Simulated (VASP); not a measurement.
# MnH2 in VASP: further runs

Runs on MnH2. Level: PBE. Tasks: single point, relaxation of cell and atoms.

Program: VASP 6.6.1. These are calculated values, not measurements. Logs are shortened: lines on timing, memory, paths and dates and some standing lists are left out, and cuts for length are marked.

## 1. The cell of the first run

The typed cell holds 6 atoms: a = 3.633 Å, b = 3.633 Å, c = 3.633 Å, α = 60.00°, β = 60.00°, γ = 60.00°.

The cell was generated, and may not be a known phase.

## 2. Single point, PBE, collinear spin, antiferromagnetic start

Contents of INCAR:

```
SYSTEM = MnH2
PREC = Accurate
ENCUT = 520
EDIFF = 1E-6
ISMEAR = 0
SIGMA = 0.1
LREAL = .FALSE.
LASPH = .TRUE.
NELM = 150
ALGO = Normal
ISIF = 2
LWAVE = .FALSE.
LCHARG = .FALSE.
ISPIN = 2
MAGMOM = 1.03 -1.03 0 0 0 0
LORBIT = 11
LMAXMIX = 4
GGA = PE
NBANDS = 28
```

Contents of KPOINTS:

```
Automatic mesh
0
G
  12 12 12
  0 0 0
```

Contents of POSCAR:

```
MnH2
1.0
    0.0000000000      2.5690776278      2.5690776278
    2.5690776278      0.0000000000      2.5690776278
    2.5690776278      2.5690776278      0.0000000000
Mn H
2 4
Direct
    0.5000000000      0.5000000000      0.5000000000
    0.2500000000      0.2500000000      0.2500000000
    0.8751745885      0.3744762346      0.8751745885
    0.8751745885      0.8751745885      0.3744762346
    0.8751745885      0.8751745885      0.8751745885
    0.3744762346      0.8751745885      0.8751745885
```

Potentials or basis: VASP PAW PBE potentials, release 64 (Mn_pv, H).

Started as:

```console
cat potpaw_PBE.64/Mn_pv/POTCAR potpaw_PBE.64/H/POTCAR > POTCAR
mpirun -np 1 vasp_std > vasp.out
```

OUTCAR:

```text
SYSTEM = MnH2
   PREC = Accurate
   ENCUT = 520
   EDIFF = 1E-6
   ISMEAR = 0
   LREAL = .FALSE.
   LASPH = .TRUE.
   NELM = 150
   ISIF = 2
   ISPIN = 2
   LORBIT = 11
   GGA = PE

 ion  position               nearest neighbor table
   1  0.500  0.500  0.500-   2 2.22   2 2.22   2 2.22   2 2.22
   2  0.250  0.250  0.250-   1 2.22   1 2.22   1 2.22   1 2.22
   3  0.875  0.374  0.875-
   4  0.875  0.875  0.374-
   5  0.875  0.875  0.875-
   6  0.374  0.875  0.875-

  LATTYP: Found a face centered cubic cell.
 ALAT       =     5.1381552556

  Lattice vectors:

 A1 = (   0.0000000000,   2.5690776278,   2.5690776278)
 A2 = (   2.5690776278,   0.0000000000,   2.5690776278)
 A3 = (   2.5690776278,   2.5690776278,   0.0000000000)

Analysis of symmetry for initial positions (statically):
=====================================================================
 Subroutine PRICEL returns:
 Original cell was already a primitive cell.

 Routine SETGRP: Setting up the symmetry group for a
 face centered cubic supercell.

 Subroutine GETGRP returns: Found 24 space group operations
 (whereof 24 operations were pure point group operations)
 out of a pool of 48 trial point group operations.

The static configuration has the point symmetry T_d .

Analysis of symmetry for dynamics (positions and initial velocities):
=====================================================================
 Subroutine PRICEL returns:
 Original cell was already a primitive cell.

 Routine SETGRP: Setting up the symmetry group for a
 face centered cubic supercell.

 Subroutine GETGRP returns: Found 24 space group operations
 (whereof 24 operations were pure point group operations)
 out of a pool of 48 trial point group operations.

The dynamic configuration has the point symmetry T_d .

Analysis of structural, dynamic, and magnetic symmetry:
=====================================================================
 Subroutine PRICEL returns:
 Original cell was already a primitive cell.

 Routine SETGRP: Setting up the symmetry group for a
 face centered cubic supercell.

 Subroutine GETGRP returns: Found 24 space group operations
 (whereof 24 operations were pure point group operations)
 out of a pool of 48 trial point group operations.

The overall configuration has the point symmetry T_d .

 Subroutine INISYM returns: Found 24 space group operations
 (whereof 24 operations are pure point group operations),
 and found     1 'primitive' translations

----------------------------------------------------------------------------------------

                                     Primitive cell

  volume of cell :      33.9126

  direct lattice vectors                    reciprocal lattice vectors
     0.000000000  2.569077628  2.569077628    -0.194622379  0.194622379  0.194622379
     2.569077628  0.000000000  2.569077628     0.194622379 -0.194622379  0.194622379
     2.569077628  2.569077628  0.000000000     0.194622379  0.194622379 -0.194622379

  length of vectors
     3.633224424  3.633224424  3.633224424     0.337095849  0.337095849  0.337095849

  position of ions in fractional coordinates (direct lattice)
     0.500000000  0.500000000  0.500000000
     0.250000000  0.250000000  0.250000000
     0.875174589  0.374476235  0.875174589
     0.875174589  0.875174589  0.374476235
     0.875174589  0.875174589  0.875174589
     0.374476235  0.875174589  0.875174589

  ion indices of the primitive-cell ions
   primitive index   ion index
                 1           1
                 2           2
                 3           3
                 4           4
                 5           5
                 6           6

----------------------------------------------------------------------------------------

 KPOINTS: Automatic mesh

Automatic generation of k-mesh.
 Grid dimensions read from file:
 generate k-points for:   12   12   12

 Generating k-lattice:

  Cartesian coordinates                     Fractional coordinates (reciprocal lattice)
    -0.016218532  0.016218532  0.016218532     0.083333333  0.000000000  0.000000000
     0.016218532 -0.016218532  0.016218532     0.000000000  0.083333333  0.000000000
     0.016218532  0.016218532 -0.016218532     0.000000000  0.000000000  0.083333333

  Length of vectors
     0.028091321  0.028091321  0.028091321

  Shift w.r.t. Gamma in fractional coordinates (k-lattice)
     0.000000000  0.000000000  0.000000000

 Subroutine IBZKPT returns following result:
 ===========================================

 Found     72 irreducible k-points:

 Following reciprocal coordinates:
            Coordinates               Weight
  0.000000  0.000000  0.000000      1.000000
  0.083333  0.000000  0.000000      8.000000
  0.166667  0.000000  0.000000      8.000000
  0.250000  0.000000  0.000000      8.000000
  0.333333  0.000000  0.000000      8.000000
  0.416667  0.000000  0.000000      8.000000
[... 16 lines left out ...]
  0.500000  0.166667  0.000000     24.000000
[... 64 lines left out ...]
  ext. energy  EPLUGINS =         0.00000000
  ---------------------------------------------------
  free energy    TOTEN  =       -28.32106912 eV

  energy without entropy =      -28.31937392  energy(sigma->0) =      -28.32022152

 E-fermi :   7.7827     XC(G=0): -12.8003

 val. band max:        7.7008038240   @ k =   0.5000   0.0833   0.0000
 cond. band min:       7.7850904157   @ k =   0.5000   0.0000   0.0000
 fundamental gap:      0.0842865918
 Fermi energy:         7.7826739975

 spin component 1

 k-point     1 :       0.0000    0.0000    0.0000
  band No.  band energies     occupation
      1     -40.9546      1.00000
      2     -40.9546      1.00000
      3     -40.9546      1.00000
      4     -39.6730      1.00000
      5     -39.6730      1.00000
      6     -39.6730      1.00000
[... 19 lines left out ...]
     26      21.3999      0.00000
     27      21.3999      0.00000

 k-point     2 :       0.0833    0.0000    0.0000
  band No.  band energies     occupation
      1     -40.9565      1.00000
      2     -40.9565      1.00000
      3     -40.9549      1.00000
      4     -39.6739      1.00000
      5     -39.6711      1.00000
      6     -39.6711      1.00000
[... 652 lines left out ...]
 k-point    24 :      -0.4167    0.1667    0.0000
  band No.  band energies     occupation
      1     -41.0102      1.00000
      2     -40.9888      1.00000
      3     -40.9315      1.00000
      4     -39.7079      1.00000
      5     -39.6396      1.00000
      6     -39.6259      1.00000
[... 19 lines left out ...]
     26      22.8184      0.00000
     27      24.5612      0.00000

 [... further k-points ...]

 spin component 2

 k-point     1 :       0.0000    0.0000    0.0000
  band No.  band energies     occupation
      1     -40.9545      1.00000
      2     -40.9545      1.00000
      3     -40.9545      1.00000
      4     -39.6729      1.00000
      5     -39.6729      1.00000
      6     -39.6729      1.00000
[... 19 lines left out ...]
     26      21.4004      0.00000
     27      21.4004      0.00000

 k-point     2 :       0.0833    0.0000    0.0000
  band No.  band energies     occupation
      1     -40.9564      1.00000
      2     -40.9564      1.00000
      3     -40.9548      1.00000
      4     -39.6738      1.00000
      5     -39.6710      1.00000
      6     -39.6710      1.00000
[... 652 lines left out ...]
 k-point    24 :      -0.4167    0.1667    0.0000
  band No.  band energies     occupation
      1     -41.0101      1.00000
      2     -40.9887      1.00000
      3     -40.9314      1.00000
      4     -39.7078      1.00000
      5     -39.6395      1.00000
      6     -39.6258      1.00000
[... 19 lines left out ...]
     26      22.8180      0.00000
     27      24.5613      0.00000

 [... further k-points ...]

 [bands above 27 left out]

------------------------ aborting loop because EDIFF is reached ----------------------------------------

  FORCE on cell =-STRESS in cart. coord.  units (eV):
  Direction    XX          YY          ZZ          XY          YZ          ZX
  --------------------------------------------------------------------------------------
  -------------------------------------------------------------------------------------
  Total        0.0189542      0.0189542      0.0189542      0.0000000     -0.0000000      0.0000000
  in kB        0.8954758      0.8954758      0.8954758      0.0000000     -0.0000000      0.0000000
  external PRESSURE =       0.8954758 kB  Pullay stress =       0.0000000 kB

 VOLUME and BASIS-vectors are now :
 -----------------------------------------------------------------------------
  energy-cutoff  :      520.00
  volume of cell :       33.91
      direct lattice vectors                 reciprocal lattice vectors
     0.000000000  2.569077628  2.569077628    -0.194622379  0.194622379  0.194622379
     2.569077628  0.000000000  2.569077628     0.194622379 -0.194622379  0.194622379
     2.569077628  2.569077628  0.000000000     0.194622379  0.194622379 -0.194622379

 POSITION                                       TOTAL-FORCE (eV/Angst)
 -----------------------------------------------------------------------------------
      2.56908      2.56908      2.56908        -0.000000     -0.000000     -0.000000
      1.28454      1.28454      1.28454        -0.000000     -0.000000     -0.000000
      3.21045      4.49678      3.21045         0.004659     -0.004659      0.004659
      3.21045      3.21045      4.49678         0.004659      0.004659     -0.004659
      4.49678      4.49678      4.49678        -0.004659     -0.004659     -0.004659
      4.49678      3.21045      3.21045        -0.004659      0.004659      0.004659
 -----------------------------------------------------------------------------------
    total drift:                                0.000000      0.000000      0.000000

  FREE ENERGIE OF THE ION-ELECTRON SYSTEM (eV)
  ---------------------------------------------------
  free  energy   TOTEN  =       -28.3210691196 eV

  energy  without entropy=      -28.3193739203  energy(sigma->0) =      -28.32022152

 total charge

# of ion       s       p       d       tot
------------------------------------------
    1        0.382   6.358   5.291  12.030
    2        0.381   6.358   5.291  12.031
    3        0.439   0.024   0.000   0.463
    4        0.439   0.024   0.000   0.463
    5        0.439   0.024   0.000   0.463
    6        0.439   0.024   0.000   0.463
--------------------------------------------------
tot          2.520  12.812  10.582  25.913

 magnetization (x)

# of ion       s       p       d       tot
------------------------------------------
    1        0.023   0.024   1.075   1.123
    2       -0.023  -0.024  -1.075  -1.122
    3       -0.000  -0.000   0.000  -0.000
    4       -0.000  -0.000   0.000  -0.000
    5       -0.000  -0.000   0.000  -0.000
    6       -0.000  -0.000   0.000  -0.000
--------------------------------------------------
tot         -0.000  -0.000   0.000   0.000
```

Wall time 1.8 min (1 thread of Intel Xeon Platinum 8488C (Sapphire Rapids), shared host); peak memory 0.23 GiB.

Results:

```
Free energy                                           : -28.3211 eV
Pressure                                              : 0.1 GPa
Largest force                                         : 0.008 eV/Å
Band gap on the k mesh                                : zero (filled and empty bands overlap)
Net moment                                            : 0.00 μB per cell
Site moments                                          : Mn +1.12, -1.12; H -0.00 μB
Valence electrons inside the program's atomic spheres : Mn 12.03; H 0.46
```

Forces on the atoms (eV/Å):
```
Mn   0.000  0.000  0.000
Mn   0.000  0.000  0.000
H    0.005 -0.005  0.005
H    0.005  0.005 -0.005
H   -0.005 -0.005 -0.005
H   -0.005  0.005  0.005
```

Caveat: the antiferromagnetic order is the one typed at the start, and another may lie lower.

## 3. Relaxation of cell and atoms, PBE, collinear spin, antiferromagnetic start

This run uses another cell than the first one, of 5.64 Å³/atom.

Contents of INCAR:

```
SYSTEM = MnH2
PREC = Accurate
ENCUT = 600
EDIFF = 1E-6
ISMEAR = 0
SIGMA = 0.1
LREAL = .False.
LASPH = .True.
NELM = 150
ALGO = Normal
ISIF = 3
LWAVE = .False.
LCHARG = .False.
ISPIN = 2
MAGMOM = 1.03 -1.03 0 0 0 0
LORBIT = 11
LMAXMIX = 4
GGA = PE
IBRION = 2
NSW = 100
EDIFFG = -0.01
```

Contents of KPOINTS:

```
Automatic mesh
0
Gamma
  12 12 12
  0 0 0
```

Contents of POSCAR:

```
MnH2
1.0
    0.0000000000      2.5671390801      2.5671390801
    2.5671390801      0.0000000000      2.5671390801
    2.5671390801      2.5671390801      0.0000000000
Mn H
2 4
Direct
    0.5000000000      0.5000000000      0.5000000000
    0.2500000000      0.2500000000      0.2500000000
    0.8750046411      0.3749860766      0.8750046411
    0.8750046411      0.8750046411      0.3749860766
    0.8750046411      0.8750046411      0.8750046411
    0.3749860766      0.8750046411      0.8750046411
```

Potentials or basis: VASP PAW PBE potentials, release 64 (Mn_pv, H).

Started as:

```console
cat potpaw_PBE.64/Mn_pv/POTCAR potpaw_PBE.64/H/POTCAR > POTCAR
mpirun -np 1 vasp_std > vasp.out
```

Run time: 2.9 min. Hardware: 1 thread of Intel Xeon Platinum 8488C (Sapphire Rapids), shared host; peak memory 0.25 GiB.

Results (log left out):

```yaml
Free_energy: -28.3221 eV
Relaxed_volume: 5.66 Å³/atom
Relaxed_cell: a = 3.634 Å, b = 3.634 Å, c = 3.634 Å, α = 60.00°, β = 60.00°, γ = 60.00°
Space_group_after_relaxing_to_0.1_Å: Fd-3m (No. 227)
Energy_gained_by_relaxing: 0.0 meV/atom
Ionic_steps: 2
Pressure_after_relaxing: 0.1 GPa
Band_gap_on_the_k_mesh: zero (filled and empty bands overlap)
Net_moment: 0.00 μB per cell
Site_moments: Mn +1.12, -1.12; H -0.00 μB
Valence_electrons_inside_the_program's_atomic_spheres: Mn 12.03; H 0.46
```

The path:
| step | energy change (eV) | largest force (eV/Å) | pressure (GPa) | volume (Å³) |
| --- | --- | --- | --- | --- |
| 1 | 0.0000 | 0.0002 | 0.55 | 33.84 |
| 2 | -0.0002 | 0.0002 | 0.11 | 33.93 |

Final structure:
```
CELL_PARAMETERS angstrom
0.00000 2.56955 2.56955
2.56955 0.00000 2.56955
2.56955 2.56955 0.00000
ATOMIC_POSITIONS crystal
Mn 0.50000 0.50000 0.50000
Mn 0.25000 0.25000 0.25000
H 0.87500 0.37499 0.87500
H 0.87500 0.87500 0.37499
H 0.87500 0.87500 0.87500
H 0.37499 0.87500 0.87500
```

Levels at points of the mesh, in eV from the Fermi level:
Spin up:
```tsv
k point	band 11	band 12	band 13	band 14	band 15	band 16	band 17	band 18	band 19
(0.00, 0.00, 0.00)	-2.96	-2.96	-0.84	-0.84	-0.84	1.40	1.40	2.85	2.85
(0.50, 0.00, 0.00)	-2.38	-2.38	-2.01	0.00	0.00	1.03	1.03	1.58	3.90
(0.50, 0.50, 0.00)	-2.38	-2.30	-1.65	-1.65	-1.37	-0.14	0.54	1.18	1.18
```
Spin down:
```
           k point  band 12  band 13  band 14  band 15  band 16  band 17  band 18  band 19
(0.00, 0.00, 0.00)    -2.96    -0.84    -0.84    -0.84     1.40     1.40     2.85     2.85
(0.50, 0.00, 0.00)    -2.38    -2.01     0.00     0.00     1.03     1.03     1.58     3.91
(0.50, 0.50, 0.00)    -2.30    -1.65    -1.65    -1.37    -0.14     0.54     1.18     1.18
```

Caveat: the antiferromagnetic order is the one typed at the start, and another may lie lower.

## 4. Single point, PBE, collinear spin, antiferromagnetic start

This run uses another cell than the first one, of 10.73 Å³/atom.

Contents of INCAR:

```
SYSTEM = MnH2
PREC = Accurate
ENCUT = 520
EDIFF = 1E-6
ISMEAR = 0
SIGMA = 0.1
LREAL = .FALSE.
LASPH = .TRUE.
NELM = 150
ALGO = Normal
ISIF = 2
LWAVE = .FALSE.
LCHARG = .FALSE.
ISPIN = 2
MAGMOM = 4 -4 0 0 0 0
LORBIT = 11
LMAXMIX = 4
GGA = PE
NBANDS = 28
```

Contents of KPOINTS:

```
regular mesh
0
G
  6 6 6
  0 0 0
```

Contents of POSCAR:

```
MnH2
1.0
    0.0000000000      3.1814920800      3.1814920800
    3.1814920800      0.0000000000      3.1814920800
    3.1814920800      3.1814920800      0.0000000000
Mn H
2 4
Direct
    0.5000000000      0.5000000000      0.5000000000
    0.7500000000      0.7500000000      0.7500000000
    0.1250000000      0.1250000000      0.1250000000
    0.6250000000      0.1250000000      0.1250000000
    0.1250000000      0.1250000000      0.6250000000
    0.1250000000      0.6250000000      0.1250000000
```

Started as:

```console
cat potpaw_PBE.64/Mn_pv/POTCAR potpaw_PBE.64/H/POTCAR > POTCAR
mpirun -np 1 vasp_std > vasp.out
```

It took 50 s on 1 thread of Intel Xeon Platinum 8488C (Sapphire Rapids), shared host; peak memory 0.25 GiB.

The run converged. Its results:

- Free energy: -25.1198 eV
- Pressure: -19.5 GPa
- Band gap on the k mesh: zero (filled and empty bands overlap)
- Net moment: 0.00 μB per cell
- Site moments: Mn +3.96, -3.96; H +0.00 μB
- Valence electrons inside the program's atomic spheres: Mn 11.28; H 0.39

Levels at points of the mesh, in eV from the Fermi level:
Spin up:
| k point | band 11 | band 12 | band 13 | band 14 | band 15 | band 16 | band 17 | band 18 | band 19 | band 20 |
| --- | --- | --- | --- | --- | --- | --- | --- | --- | --- | --- |
| (0.00, 0.00, 0.00) | -2.72 | -2.72 | -0.12 | -0.12 | -0.12 | 1.31 | 1.31 | 1.77 | 1.77 | 1.77 |
| (0.50, 0.00, 0.00) | -2.63 | -2.63 | -2.46 | -0.20 | -0.20 | 1.28 | 1.28 | 1.31 | 2.09 | 2.27 |
| (0.50, 0.50, 0.00) | -2.61 | -2.54 | -2.09 | -1.06 | -1.06 | -0.72 | 1.24 | 1.28 | 1.28 | 1.61 |
Spin down:
```csv
k point,band 11,band 12,band 13,band 14,band 15,band 16,band 17,band 18,band 19,band 20
"(0.00, 0.00, 0.00)",-2.72,-2.72,-0.12,-0.12,-0.12,1.31,1.31,1.77,1.77,1.77
"(0.50, 0.00, 0.00)",-2.63,-2.63,-2.46,-0.20,-0.20,1.28,1.28,1.31,2.09,2.27
"(0.50, 0.50, 0.00)",-2.61,-2.54,-2.09,-1.06,-1.06,-0.72,1.24,1.28,1.28,1.61
```

Caveat: the cell stands under tension; the antiferromagnetic order is the one typed at the start, and another may lie lower.

## 5. Overview

| task | cell | k mesh | cutoff (eV) | gap on the mesh (eV) | pressure (GPa) | moment (μB) |
| --- | --- | --- | --- | --- | --- | --- |
| single point | a = 3.633 Å, angles 60.0°, 6 atoms, atomic positions A | 12 × 12 × 12 | 520 | none | 0.1 | 0.00 |
| relaxation of cell and atoms | relaxed from a = 3.630 Å, angles 60.0°, 6 atoms, atomic positions B | 12 × 12 × 12 | 600 | none | 0.1 | 0.00 |
| single point | a = 4.499 Å, angles 60.0°, 6 atoms, atomic positions B | 6 × 6 × 6 | 520 | none | -19.5 | 0.00 |

Alike in all rows: level PBE; potentials or basis VASP PAW PBE potentials, release 64 (Mn_pv, H); spin collinear, antiferromagnetic start; smearing gaussian 0.1 eV.

Caveats: the antiferromagnetic order is the one typed at the start, and another may lie lower; the cell stands under tension (at least some runs).

Absolute energies hang on the potentials; compare differences alone.

The gap in the log of VASP goes by the Fermi energy; the results here count the filled bands.